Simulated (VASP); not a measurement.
Here is a VASP 6.6.1 calculation.

INCAR

```
ALGO = Normal
EDIFF = 1E-6
ENCUT = 520
GGA = PE
GGA_COMPAT = F
ISIF = 2
ISMEAR = -1
LASPH = T
LCHARG = F
LREAL = F
LWAVE = F
NBANDS = 149
NELM = 120
PREC = Accurate
SIGMA = 0.01
```

Contents of KPOINTS:

```
k-points
0
Gamma
  1 1 1
```

Contents of POSCAR:

```
Ga12O17
1.0
    0.0000000000      9.2496621800      0.0000000000
   -1.3977182400      0.0000000000      5.7085775500
    6.2279771500     -1.5416103600      0.0067278600
Ga O
12 17
Direct
    0.1171347421      0.6910270815      0.6838970287
    0.2099070315      0.3044517152      0.3122207801
    0.3052086496      0.2137430694      0.8225453008
    0.0305800753      0.7864256298      0.1700077910
    0.4502794886      0.6960232729      0.7068117953
    0.5602938720      0.3021746806      0.3135280001
    0.6379364541      0.2117704673      0.8193766289
    0.3650490281      0.7869701972      0.2113158111
    0.7818808092      0.6870139805      0.6823674586
    0.8860898225      0.3129225618      0.3164117279
    0.9699981284      0.2081661598      0.8196697684
    0.6966977936      0.7881666403      0.1772574506
    0.1735076675      0.7396885841      0.0084921040
    0.1656943017      0.2648091615      0.9900981487
    0.2791979205      0.4373976751      0.6395733533
    0.0636963626      0.5685789089      0.3530733469
    0.0494796971      0.1011181113      0.3152051882
    0.2837522448      0.8982431473      0.6772679630
    0.4985078354      0.7385515613      0.0222140568
    0.5005273342      0.2635457203      0.9921838112
    0.5992548761      0.4346156563      0.6374945318
    0.3847859446      0.1231398804      0.3156763206
    0.6150782843      0.8939339968      0.6876158397
    0.8337189748      0.7351759741      0.0055203103
    0.8325422146      0.2624598951      0.9922839434
    0.9393129981      0.4289850949      0.6422749942
    0.7246178824      0.5669386331      0.3539222839
    0.7221040639      0.1016111423      0.3205508027
    0.9493809348      0.8926738861      0.6859160507
```

Potentials or basis: VASP PAW PBE potentials, release 64 (Ga_d, O).

Command:

```sh
$ cat potpaw_PBE.64/Ga_d/POTCAR potpaw_PBE.64/O/POTCAR > POTCAR
$ mpirun -np 1 vasp_gam > vasp.out
```

Problem. Estimate the pressure.

Solution. 3.4 GPa.

Problem. Estimate the largest force.

Solution. 0.062 eV/Å.

Forces on the atoms (eV/Å):
```
Ga   0.010 -0.006  0.001
Ga  -0.010  0.023  0.018
Ga  -0.001  0.000  0.001
Ga   0.006  0.002  0.011
Ga  -0.029  0.002 -0.015
Ga  -0.012 -0.016  0.008
Ga  -0.012 -0.005  0.000
Ga   0.050 -0.002 -0.037
Ga   0.008 -0.006  0.002
Ga  -0.010  0.001 -0.005
Ga  -0.006 -0.001 -0.011
Ga   0.008 -0.002  0.013
O   -0.014  0.003 -0.012
O    0.010  0.011  0.010
O   -0.001 -0.001  0.002
O   -0.004 -0.002 -0.003
O    0.014 -0.011 -0.015
O   -0.022  0.006  0.012
O    0.005 -0.014 -0.005
O    0.006  0.000  0.013
O    0.007  0.001  0.006
O    0.007 -0.006 -0.008
O   -0.018  0.006  0.011
O   -0.009  0.000 -0.010
O    0.012  0.013  0.009
O    0.009  0.003  0.008
O   -0.010  0.000  0.005
O    0.019 -0.007 -0.022
O   -0.011  0.006  0.014
```

Caveat: the k points lie up to 1.10 Å⁻¹ apart, too coarse for converged energies, forces and pressures.

Cost: the PBE single point behind this (29 atoms in its input) needed 2 min of wall time on one MPI rank of Intel Xeon 8481C. The host was shared with other jobs.
